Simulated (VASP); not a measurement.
# CdS (F-43m) in VASP: single point with LDA

Aim: the single point of CdS with LDA.

All numbers are computed with VASP 6.6.1; they aren't measurements. Logs are shortened: lines on timing, memory, paths and dates and some standing lists are left out, and cuts for length are marked.

## (1) The cell of the first run

The structure is cubic, space group F-43m (No. 216). The conventional cell has a = 5.757 Å, b = 5.757 Å, c = 5.757 Å, α = 90.00°, β = 90.00°, γ = 90.00°. Within 3.3 Å of Cd (site symmetry -43m) lie 4 S at 2.49 Å. S (site symmetry -43m) has 4 Cd at 2.49 Å within 3.3 Å.

## (2) Single point, LDA

INCAR reads:

```
ALGO     = Normal         # electronic algorithm
EDIFF    = 1E-6           # SCF threshold, eV
ENCUT    = 500            # plane-wave cutoff, eV
GGA      = CA             # functional
GGA_COMPAT= False        
ISIF     = 2              # what is computed and relaxed
ISMEAR   = 0              # smearing method
LASPH    = True           # aspherical terms in the spheres
LCHARG   = False          # write CHGCAR
LREAL    = False          # projectors in reciprocal space
LWAVE    = False          # write WAVECAR
NBANDS   = 16             # bands
NELM     = 120            # most SCF steps
PREC     = Accurate       # precision mode
SIGMA    = 0.02           # smearing width, eV
```

KPOINTS reads:

```
k-points
0
Gamma
  6 6 6
```

POSCAR reads:

```
CdS
1.0
    0.0000000000      2.8786486420      2.8786486420
    2.8786486420      0.0000000000      2.8786486420
    2.8786486420      2.8786486420      0.0000000000
Cd S
1 1
Direct
    0.0000000000      0.0000000000      0.0000000000
    0.7500000000      0.7500000000      0.7500000000
```

Potentials or basis: VASP PAW LDA potentials, release 64 (Cd, S).

Launch:

```sh
> cat potpaw_LDA.64/Cd/POTCAR potpaw_LDA.64/S/POTCAR > POTCAR
> mpirun -np 1 vasp_std > vasp.out
```

OUTCAR:

```text
EDIFF = 1E-6
   ENCUT = 500
   GGA = CA
   ISIF = 2
   ISMEAR = 0
   LASPH = True
   LREAL = False
   NELM = 120
   PREC = Accurate

 ion  position               nearest neighbor table
   1  0.000  0.000  0.000-   2 2.49   2 2.49   2 2.49   2 2.49
   2  0.750  0.750  0.750-   1 2.49   1 2.49   1 2.49   1 2.49

  LATTYP: Found a face centered cubic cell.
 ALAT       =     5.7572972840

  Lattice vectors:

 A1 = (   0.0000000000,   2.8786486420,   2.8786486420)
 A2 = (   2.8786486420,   0.0000000000,   2.8786486420)
 A3 = (   2.8786486420,   2.8786486420,   0.0000000000)

Analysis of symmetry for initial positions (statically):
=====================================================================
 Subroutine PRICEL returns:
 Original cell was already a primitive cell.

 Routine SETGRP: Setting up the symmetry group for a
 face centered cubic supercell.

 Subroutine GETGRP returns: Found 24 space group operations
 (whereof 24 operations were pure point group operations)
 out of a pool of 48 trial point group operations.

The static configuration has the point symmetry T_d .

Analysis of symmetry for dynamics (positions and initial velocities):
=====================================================================
 Subroutine PRICEL returns:
 Original cell was already a primitive cell.

 Routine SETGRP: Setting up the symmetry group for a
 face centered cubic supercell.

 Subroutine GETGRP returns: Found 24 space group operations
 (whereof 24 operations were pure point group operations)
 out of a pool of 48 trial point group operations.

The dynamic configuration has the point symmetry T_d .

 Subroutine INISYM returns: Found 24 space group operations
 (whereof 24 operations are pure point group operations),
 and found     1 'primitive' translations

----------------------------------------------------------------------------------------

                                     Primitive cell

  volume of cell :      47.7085

  direct lattice vectors                    reciprocal lattice vectors
     0.000000000  2.878648642  2.878648642    -0.173692611  0.173692611  0.173692611
     2.878648642  0.000000000  2.878648642     0.173692611 -0.173692611  0.173692611
     2.878648642  2.878648642  0.000000000     0.173692611  0.173692611 -0.173692611

  length of vectors
     4.071023951  4.071023951  4.071023951     0.300844428  0.300844428  0.300844428

  position of ions in fractional coordinates (direct lattice)
[... 69 lines left out ...]
   NELM   =    120;   NELMIN=  2; NELMDL= -5     # of ELM steps
   EDIFF  = 0.1E-05   stopping-criterion for ELM
   LREAL  =      F    real-space projection
   EDIFFG = 0.1E-04   stopping-criterion for IOM
   NSW    =      0    number of steps for IOM
   IBRION =     -1    ionic relax: 0-MD 1-quasi-New 2-CG
   NFREE  =      0    steps in history (QN), initial steepest desc. (CG)
   ISIF   =      2    stress and relaxation
   ISYM   =      2    0-nonsym 1-usesym 2-fastsym
   POTIM  = 0.5000    time-step for ionic-motion
   TEBEG  =    0.0;   TEEND  =   0.0 temperature during run
   PSTRESS=    0.0 pullay stress
   NELECT =      18.0000    total number of electrons
   NUPDOWN=      -1.0000    fix difference up-down
   EMIN   =  10.00;   EMAX   =-10.00  energy-range for DOS
   EFERMI =   0.00;   METHOD = LEGACY
   ISMEAR =     0;   SIGMA  =   0.02  broadening in eV -4-tet -1-fermi 0-gaus
   EFERMI_NEDOS =   21; number of points for ismear=-14 and -15
   IALGO  =     38    algorithm
   IMIX   =      4    mixing-type and parameters
     AMIX     =   0.40;   BMIX     =  1.00
     AMIX_MAG =   1.60;   BMIX_MAG =  1.00
  volume/ion in A,a.u.               =      23.85       160.98
  Fermi-wavevector in a.u.,A,eV,Ry     =   1.182952  2.235455 19.039649  1.399375
  Thomas-Fermi vector in A             =   2.319196
   LORBIT       =      0    0 simple, 1 ext, 2 COOP (PROOUT), +10 PAW based schemes
   GGA     = CA    functional components
   LHFCALC =     F    Hartree Fock is set to
   AEXX    =    0.0000 exact exchange contribution
   IVDW    =     0    specifies the selected vdW correction
   LEPSILON=     F    determine dielectric tensor
   LRPA    =     F    only Hartree local field effects (RPA)
 non-spin polarized calculation
 Gauss-broadening in eV      SIGMA  =   0.02
  energy-cutoff  :      500.00
  volume of cell :       47.71
 maximum number of plane-waves:      1243
 NGX is ok and might be reduce to    30

 number of electron      18.0000008 magnetization

 Free energy of the ion-electron system (eV)
  ---------------------------------------------------
  ext. energy  EPLUGINS =         0.00000000
  ---------------------------------------------------
  free energy    TOTEN  =        -7.40373841 eV

  energy without entropy =       -7.40373841  energy(sigma->0) =       -7.40373841

 E-fermi :   1.5853     XC(G=0):  -9.7646

 val. band max:        1.4823158235   @ k =   0.0000   0.0000   0.0000
 cond. band min:       2.4570296972   @ k =   0.0000   0.0000   0.0000
 fundamental gap:      0.9747138737
 Fermi energy:         1.5852614953

 k-point     1 :       0.0000    0.0000    0.0000
  band No.  band energies     occupation
      1     -11.1256      2.00000
      2      -6.4563      2.00000
      3      -6.4563      2.00000
      4      -6.4563      2.00000
      5      -5.9165      2.00000
      6      -5.9165      2.00000
[... 281 lines left out ...]
      3      -6.1514      2.00000
      4      -6.0079      2.00000
      5      -5.8701      2.00000
      6      -5.2565      2.00000
[... 8 lines left out ...]
     15      14.7487      0.00000
     16      14.7569      0.00000

------------------------ aborting loop because EDIFF is reached ----------------------------------------

  FORCE on cell =-STRESS in cart. coord.  units (eV):
  Direction    XX          YY          ZZ          XY          YZ          ZX
  --------------------------------------------------------------------------------------
  -------------------------------------------------------------------------------------
  Total        0.1584105      0.1584105      0.1584105      0.0000000      0.0000000      0.0000000
  in kB        5.3198405      5.3198405      5.3198405      0.0000000      0.0000000      0.0000000
  external PRESSURE =       5.3198405 kB  Pullay stress =       0.0000000 kB

 VOLUME and BASIS-vectors are now :
 -----------------------------------------------------------------------------
  energy-cutoff  :      500.00
  volume of cell :       47.71
      direct lattice vectors                 reciprocal lattice vectors
     0.000000000  2.878648642  2.878648642    -0.173692611  0.173692611  0.173692611
     2.878648642  0.000000000  2.878648642     0.173692611 -0.173692611  0.173692611
     2.878648642  2.878648642  0.000000000     0.173692611  0.173692611 -0.173692611

 POSITION                                       TOTAL-FORCE (eV/Angst)
 -----------------------------------------------------------------------------------
      0.00000      0.00000      0.00000        -0.000000     -0.000000     -0.000000
      4.31797      4.31797      4.31797         0.000000      0.000000      0.000000
 -----------------------------------------------------------------------------------
    total drift:                                0.000000      0.000000      0.000000

  FREE ENERGIE OF THE ION-ELECTRON SYSTEM (eV)
  ---------------------------------------------------
  free  energy   TOTEN  =        -7.4037384129 eV

  energy  without entropy=       -7.4037384129  energy(sigma->0) =       -7.40373841
```

OSZICAR:

```text
N       E                     dE             d eps       ncg     rms          rms(c)
DAV:   1     0.103018492963E+03    0.10302E+03   -0.89014E+03   544   0.101E+03
DAV:   2    -0.385794697195E+01   -0.10688E+03   -0.10044E+03   616   0.246E+02
DAV:   3    -0.789459528316E+01   -0.40366E+01   -0.40287E+01   616   0.497E+01
DAV:   4    -0.791992967611E+01   -0.25334E-01   -0.25332E-01   680   0.388E+00
DAV:   5    -0.792025736452E+01   -0.32769E-03   -0.32769E-03   592   0.412E-01    0.883E+00
DAV:   6    -0.743632263999E+01    0.48393E+00   -0.76582E-01   792   0.120E+01    0.690E+00
DAV:   7    -0.740910431135E+01    0.27218E-01   -0.16263E-01   640   0.291E+00    0.316E+00
DAV:   8    -0.740417389757E+01    0.49304E-02   -0.18059E-02   544   0.170E+00    0.260E-01
DAV:   9    -0.740374505175E+01    0.42885E-03   -0.20620E-03   704   0.721E-01    0.493E-02
DAV:  10    -0.740373204978E+01    0.13002E-04   -0.17200E-04   584   0.166E-01    0.541E-02
DAV:  11    -0.740374245544E+01   -0.10406E-04   -0.40819E-05   648   0.631E-02    0.138E-02
DAV:  12    -0.740373832397E+01    0.41315E-05   -0.15260E-05   768   0.538E-02    0.693E-03
DAV:  13    -0.740373841291E+01   -0.88939E-07   -0.10216E-06   416   0.806E-03
   1 F= -.74037384E+01 E0= -.74037384E+01  d E =-.488266E-15
```

Run time: 21 s. Hardware: 1 thread of Intel Xeon (Emerald Rapids), shared host; peak memory 0.15 GiB.

What came out:

| Property | Result |
| --- | --- |
| Free energy | -7.4037 eV |
| Pressure | 0.5 GPa |
| Band gap on the k mesh | 0.97 eV |

Levels at points of the mesh, in eV from the valence-band top:
```tsv
k point	band 7	band 8	band 9	band 10	band 11	band 12
(0.00, 0.00, 0.00)	0.00	0.00	0.00	0.97	6.35	6.35
(0.50, 0.00, 0.00)	-4.77	-0.83	-0.83	2.84	6.84	6.84
(0.50, 0.50, 0.00)	-4.23	-2.07	-2.07	3.24	4.21	9.13
```
